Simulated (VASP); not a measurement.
Wanted: the native input for a VASP 6.6.1 run.

* Task: single point
* Functional: PBE
* Potentials or basis: VASP PAW PBE potentials, release 64 (Rh_pv)
* Cutoff: 500 eV
* k mesh: 18 × 18 × 18
* Occupations: gaussian, width 0.1 eV
* Spin: no spin polarisation
* Dipole correction: no
* Further INCAR settings: ALGO = Normal; EDIFF = 1e-06; NBANDS = 14

The structure of Rh lies in POSCAR:

```
Rh
1.0
    0.0000000000      1.9707227452      1.9707227452
    1.9707227452      0.0000000000      1.9707227452
    1.9707227452      1.9707227452      0.0000000000
Rh
1
Direct
    0.0000000000      0.0000000000      0.0000000000
```

These files were run (other wordings do the same):

INCAR

```
SYSTEM = Rh
  PREC = Accurate
  ENCUT = 500
  EDIFF = 1E-6
  ISMEAR = 0
  SIGMA = 0.1
  LREAL = .FALSE.
  LASPH = .TRUE.
  NELM = 120
  ALGO = Normal
  ISIF = 2
  LWAVE = .FALSE.
  LCHARG = .FALSE.
  GGA = PE
  NBANDS = 14
  GGA_COMPAT = .FALSE.
```

KPOINTS

```
regular mesh
0
G
  18 18 18
  0 0 0
```

Potentials or basis: VASP PAW PBE potentials, release 64 (Rh_pv).

Command:

```sh
$ cat potpaw_PBE.64/Rh_pv/POTCAR > POTCAR
$ mpirun -np 1 vasp_std > vasp.out
```

It gave:

```json
{"Pressure": "-17.6 GPa", "Band gap on the k mesh": "zero (an odd number of electrons rules out a gap without spin polarisation)"}
```

Caveat: the cell stands under tension.

Run time: 14 s on 1 thread of AMD EPYC 9R45 96-Core Processor (Zen 5) (shared host), peak memory 0.12 GiB.
